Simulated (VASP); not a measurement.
# AlAs: electric field gradients with PBEsol

The system is AlAs.

```
Al As
1.0
     0.00000    2.83040    2.88701
     2.83040    0.00000    2.88701
     2.83040    2.83040    0.00000
Al As
1 1
Cartesian
  0.0000 0.0000 0.0000
  4.2456 4.2456 4.3305
```

This cell differs from its parent crystal: zz strain of +2 %.

* Program: VASP 6.6.1
* Task: electric field gradients
* Functional: PBEsol
* Potentials or basis: VASP PAW PBE potentials, release 64 (Al, As)
* Cutoff: 400 eV
* k mesh: 11 × 11 × 11
* Occupations: fermi-dirac, width 0.05 eV
* Spin: no spin polarisation
* Dipole correction: no
* Further INCAR settings: ALGO = Normal; EDIFF = 1e-08; NBANDS = 11

- Pressure: -0.6 GPa
- Band gap on the k mesh: 1.34 eV (least direct gap 1.79 eV)
- Largest electric field gradient by atom: Al -1.4; As +5.1 V/Å²

Stress tensor (GPa, compression positive):
```
-0.28  0.00  0.00
 0.00 -0.28  0.00
 0.00  0.00 -1.38
```

Levels at points of the mesh, in eV from the valence-band top:
```csv
k point,band 1,band 2,band 3,band 4,band 5,band 6,band 7,band 8,band 9
"(0.00, 0.00, 0.00)",-11.81,-0.10,0.00,0.00,1.79,4.19,4.19,4.22,8.57
```

Electric field gradients, principal values (V/Å²):
| atom | least | middle | greatest (by size) |
| --- | --- | --- | --- |
| 1 Al | 0.703 | 0.703 | -1.406 |
| 2 As | -2.532 | -2.533 | 5.064 |

It took 45 s on 1 thread of AMD EPYC 7R43 64-Core Processor (Zen 3) (shared host), peak memory 0.15 GiB.

Caveat: the cell differs from its parent crystal (zz strain of +2 %); without QUAD_EFG the Cq values of the log hold for a quadrupole moment of 1 mb, not for the nuclei; the PAW data sets were made with another functional, which shifts forces and pressure a little. A k mesh can miss the band edges.
